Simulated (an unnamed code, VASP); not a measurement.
## TiS2: VASP beside the unnamed code

```xyz
3
Lattice="3.3191 0.0000 0.0000 -1.6595 2.8744 0.0000 0.0000 0.0000 29.5200" Properties=species:S:1:pos:R:3 pbc="T T T"
S     0.0000    1.9163    7.0140
S     1.6595    0.9581    9.8460
Ti    0.0000    0.0000    8.4300
```

Alike in both runs: functional LDA; k mesh 12 × 12 × 1; occupations gaussian, width 0.08 eV; no spin polarisation.

The unnamed code relaxed the structure, and its values are those at the end. VASP's run is a single point on that final structure, the one shown.

|  | VASP | unnamed code |
| --- | --- | --- |
| version | VASP 6.6.1 | unnamed code |
| potentials or method | VASP PAW LDA potentials, release 64 (S, Ti_sv), cutoff 400 eV | scalar-relativistic, plane waves, PAW |
| valence electrons in the cell | 24 | 24 |

The unnamed code gave:

* gap on the k mesh at the Fermi level (eV): none
* rms of the force components (eV/Å): 0.000

Question: Which values does VASP return?

Answer: gap on the k mesh at the Fermi level (eV): none; rms of the force components (eV/Å): 0.012.

LDA's correlation is that of Perdew and Zunger in VASP and of Perdew and Wang (1992) in the unnamed code. A gap of «none» marks a metal or a gap that the smearing closes. The unnamed code's warnings: slab cell height set, structure snapped to symmetry, xc potential rough in thin density.

Cost of the runs:

- unnamed code: 23 s of wall time on 2 threads of an Intel Xeon Platinum 8488C (Sapphire Rapids), started by `dft run input.yaml --threads 2 --pin off --max-ram 5120MiB --backend cpu --events-out ev --progress --plain --runs-dir out`.

Each time is that of a single run on a shared host, so it is rough. The unnamed code's time covers its whole relaxation, of 5 steps. The unnamed code was a development build.
